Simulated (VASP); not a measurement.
# Pt (Im-3m) in VASP: single point with PBEsol

Aim: the single point of Pt with PBEsol.

All numbers are computed with VASP 6.6.1; they aren't measurements. Logs are shortened: lines on timing, memory, paths and dates and some standing lists are left out, and cuts for length are marked.

## Step 1: The cell of the first run

The structure is cubic, space group Im-3m (No. 229). Conventional cell: a = 3.123 Å, b = 3.123 Å, c = 3.123 Å, α = 90.00°, β = 90.00°, γ = 90.00°. Pt (site symmetry m-3m) has 14 Pt at 2.70 to 3.12 Å within 3.6 Å.

This isn't the form of Pt at room conditions, which is fcc.

## Step 2: Single point, PBEsol

INCAR reads:

```
SYSTEM = Pt
PREC     = Accurate       ! precision mode
ENCUT    = 500            ! plane-wave cutoff, eV
EDIFF    = 1E-6           ! SCF threshold, eV
ISMEAR   = -1             ! smearing method
SIGMA    = 0.1            ! smearing width, eV
LREAL    = .FALSE.        ! projectors in reciprocal space
LASPH    = .TRUE.         ! aspherical terms in the spheres
NELM     = 120            ! most SCF steps
ALGO     = Normal         ! electronic algorithm
ISIF     = 2              ! what is computed and relaxed
LWAVE    = .FALSE.        ! write WAVECAR
LCHARG   = .TRUE.         ! write CHGCAR
GGA      = PS             ! functional
LELF     = .TRUE.         ! ELF
LVHAR    = .TRUE.       
NBANDS   = 11             ! bands
GGA_COMPAT= .FALSE.
```

KPOINTS reads:

```
regular mesh
0
G
  14 14 14
  0 0 0
```

POSCAR reads:

```
Pt
1.0
   -1.5613980215      1.5613980215      1.5613980215
    1.5613980215     -1.5613980215      1.5613980215
    1.5613980215      1.5613980215     -1.5613980215
Pt
1
Direct
    0.0000000000      0.0000000000      0.0000000000
```

Potentials or basis: VASP PAW PBE potentials, release 64 (Pt).

On the command line:

```sh
> cat potpaw_PBE.64/Pt/POTCAR > POTCAR
> mpirun -np 1 vasp_std > vasp.out
```

OUTCAR:

```text
SYSTEM = Pt
   PREC = Accurate
   ENCUT = 500
   EDIFF = 1E-6
   ISMEAR = -1
   LREAL = .FALSE.
   LASPH = .TRUE.
   NELM = 120
   ISIF = 2
   GGA = PS

 ion  position               nearest neighbor table
   1  0.000  0.000  0.000-

  LATTYP: Found a body centered cubic cell.
 ALAT       =     3.1227960430

  Lattice vectors:

 A1 = (  -1.5613980215,   1.5613980215,   1.5613980215)
 A2 = (   1.5613980215,  -1.5613980215,   1.5613980215)
 A3 = (   1.5613980215,   1.5613980215,  -1.5613980215)

Analysis of symmetry for initial positions (statically):
=====================================================================
 Subroutine PRICEL returns:
 Original cell was already a primitive cell.

 Routine SETGRP: Setting up the symmetry group for a
 body centered cubic supercell.

 Subroutine GETGRP returns: Found 48 space group operations
 (whereof 48 operations were pure point group operations)
 out of a pool of 48 trial point group operations.

The static configuration has the point symmetry O_h .

Analysis of symmetry for dynamics (positions and initial velocities):
=====================================================================
 Subroutine PRICEL returns:
 Original cell was already a primitive cell.

 Routine SETGRP: Setting up the symmetry group for a
 body centered cubic supercell.

 Subroutine GETGRP returns: Found 48 space group operations
 (whereof 48 operations were pure point group operations)
 out of a pool of 48 trial point group operations.

The dynamic configuration has the point symmetry O_h .

 Subroutine INISYM returns: Found 48 space group operations
 (whereof 48 operations are pure point group operations),
 and found     1 'primitive' translations

----------------------------------------------------------------------------------------

                                     Primitive cell

  volume of cell :      15.2265

  direct lattice vectors                    reciprocal lattice vectors
    -1.561398022  1.561398022  1.561398022     0.000000000  0.320225844  0.320225844
     1.561398022 -1.561398022  1.561398022     0.320225844  0.000000000  0.320225844
     1.561398022  1.561398022 -1.561398022     0.320225844  0.320225844  0.000000000

  length of vectors
     2.704420704  2.704420704  2.704420704     0.452867732  0.452867732  0.452867732

  position of ions in fractional coordinates (direct lattice)
[... 82 lines left out ...]
   NFREE  =      0    steps in history (QN), initial steepest desc. (CG)
   ISIF   =      2    stress and relaxation
   ISYM   =      2    0-nonsym 1-usesym 2-fastsym
   POTIM  = 0.5000    time-step for ionic-motion
   TEBEG  =    0.0;   TEEND  =   0.0 temperature during run
   PSTRESS=    0.0 pullay stress
   NELECT =      10.0000    total number of electrons
   NUPDOWN=      -1.0000    fix difference up-down
   EMIN   =  10.00;   EMAX   =-10.00  energy-range for DOS
   EFERMI =   0.00;   METHOD = LEGACY
   ISMEAR =    -1;   SIGMA  =   0.10  broadening in eV -4-tet -1-fermi 0-gaus
   EFERMI_NEDOS =   21; number of points for ismear=-14 and -15
   IALGO  =     38    algorithm
   IMIX   =      4    mixing-type and parameters
     AMIX     =   0.40;   BMIX     =  1.00
     AMIX_MAG =   1.60;   BMIX_MAG =  1.00
  volume/ion in A,a.u.               =      15.23       102.75
  Fermi-wavevector in a.u.,A,eV,Ry     =   1.423010  2.689099 27.551209  2.024957
  Thomas-Fermi vector in A             =   2.543653
   LORBIT       =      0    0 simple, 1 ext, 2 COOP (PROOUT), +10 PAW based schemes
   GGA     = PS    functional components
   LHFCALC =     F    Hartree Fock is set to
   AEXX    =    0.0000 exact exchange contribution
   IVDW    =     0    specifies the selected vdW correction
   LEPSILON=     F    determine dielectric tensor
   LRPA    =     F    only Hartree local field effects (RPA)
 non-spin polarized calculation
  energy-cutoff  :      500.00
  volume of cell :       15.23
 maximum number of plane-waves:       398
   NGX =  9   NGY =  9   NGZ =  9

 number of electron      10.0000000 magnetization

 number of electron       9.9999997 magnetization

 Free energy of the ion-electron system (eV)
  ---------------------------------------------------
  ext. energy  EPLUGINS =         0.00000000
  ---------------------------------------------------
  free energy    TOTEN  =        -6.86369733 eV

  energy without entropy =       -6.82519205  energy(sigma->0) =       -6.84444469

 E-fermi :  10.6567     XC(G=0): -13.5643

 val. band max:       10.6453543638   @ k =  -0.3571   0.4286   0.1429
 cond. band min:      10.6652877265   @ k =  -0.3571   0.4286   0.2857
 fundamental gap:      0.0199333628
 Fermi energy:        10.6567387773

 k-point     1 :       0.0000    0.0000    0.0000
  band No.  band energies     occupation
      1       0.7367      2.00000
      2       7.0009      2.00000
      3       7.0009      2.00000
      4       7.0009      2.00000
      5       9.6496      1.99992
      6       9.6496      1.99992
      7      27.7615      0.00000
      8      27.7615      0.00000
      9      27.7615      0.00000
     10      38.2362      0.00000
     11      38.2362      0.00000
[... 309 lines left out ...]
 k-point    24 :       0.3571    0.2857    0.0000
  band No.  band energies     occupation
      1       5.0106      2.00000
      2       6.2357      2.00000
      3       6.9025      2.00000
      4       9.7083      1.99985
      5      10.0729      1.99419
      6      16.4333      0.00000
      7      17.4191      0.00000
      8      19.8781      0.00000
      9      27.2890      0.00000
     10      33.1377      0.00000
     11      33.5889      0.00000

 [... further k-points ...]

------------------------ aborting loop because EDIFF is reached ----------------------------------------

  FORCE on cell =-STRESS in cart. coord.  units (eV):
  Direction    XX          YY          ZZ          XY          YZ          ZX
  --------------------------------------------------------------------------------------
  -------------------------------------------------------------------------------------
  Total       -0.0359614     -0.0359614     -0.0359614      0.0000000     -0.0000000      0.0000000
  in kB       -3.7839550     -3.7839550     -3.7839550      0.0000000     -0.0000000      0.0000000
  external PRESSURE =      -3.7839550 kB  Pullay stress =       0.0000000 kB

 VOLUME and BASIS-vectors are now :
 -----------------------------------------------------------------------------
  energy-cutoff  :      500.00
  volume of cell :       15.23
      direct lattice vectors                 reciprocal lattice vectors
    -1.561398022  1.561398022  1.561398022     0.000000000  0.320225844  0.320225844
     1.561398022 -1.561398022  1.561398022     0.320225844  0.000000000  0.320225844
     1.561398022  1.561398022 -1.561398022     0.320225844  0.320225844  0.000000000

 POSITION                                       TOTAL-FORCE (eV/Angst)
 -----------------------------------------------------------------------------------
      0.00000      0.00000      0.00000         0.000000      0.000000      0.000000
 -----------------------------------------------------------------------------------
    total drift:                                0.000000      0.000000      0.000000

  FREE ENERGIE OF THE ION-ELECTRON SYSTEM (eV)
  ---------------------------------------------------
  free  energy   TOTEN  =        -6.8636973270 eV

  energy  without entropy=       -6.8251920478  energy(sigma->0) =       -6.84444469
```

OSZICAR:

```text
N       E                     dE             d eps       ncg     rms          rms(c)
DAV:   1     0.362508389309E+02    0.36251E+02   -0.51814E+03  2344   0.814E+02
DAV:   2    -0.671763493278E+01   -0.42968E+02   -0.41235E+02  2591   0.171E+02
DAV:   3    -0.729084130118E+01   -0.57321E+00   -0.57023E+00  2659   0.185E+01
DAV:   4    -0.729317427741E+01   -0.23330E-02   -0.23328E-02  2633   0.139E+00
DAV:   5    -0.729319286973E+01   -0.18592E-04   -0.18593E-04  2701   0.113E-01    0.126E+01
DAV:   6    -0.690974513188E+01    0.38345E+00   -0.86336E-01  2438   0.729E+00    0.646E+00
DAV:   7    -0.686776057493E+01    0.41985E-01   -0.14623E-01  2645   0.291E+00    0.247E+00
DAV:   8    -0.686401129607E+01    0.37493E-02   -0.68411E-03  2495   0.755E-01    0.647E-01
DAV:   9    -0.686369294192E+01    0.31835E-03   -0.32430E-04  2600   0.162E-01    0.201E-02
DAV:  10    -0.686369708117E+01   -0.41393E-05   -0.36383E-06  2683   0.142E-02    0.411E-03
DAV:  11    -0.686369732704E+01   -0.24586E-06   -0.44912E-08  1528   0.203E-03
   1 F= -.68636973E+01 E0= -.68444447E+01  d E =-.385053E-01
```

Wall time 14 s (1 thread of Intel Xeon 8481C, shared host); peak memory 0.14 GiB.

What came out:

```
Free energy            : -6.8637 eV
Pressure               : -0.4 GPa
Band gap on the k mesh : zero (bands 5 and 6 overlap by 2.32 eV)
```

Levels at points of the mesh, in eV from the Fermi level:
```csv
k point,band 2,band 3,band 4,band 5,band 6,band 7,band 8,band 9
"(0.00, 0.00, 0.00)",-3.66,-3.66,-3.66,-1.01,-1.01,17.10,17.10,17.10
"(0.50, 0.00, 0.00)",-5.17,-1.20,-0.65,0.12,1.17,6.62,13.27,16.16
"(0.50, 0.50, 0.50)",-6.42,0.61,0.61,0.61,7.73,7.73,7.73,13.30
```

Caveat: the PAW data sets were made with another functional, which shifts forces and pressure a little; spin-orbit coupling is left out, which moves the levels of the heavy elements.
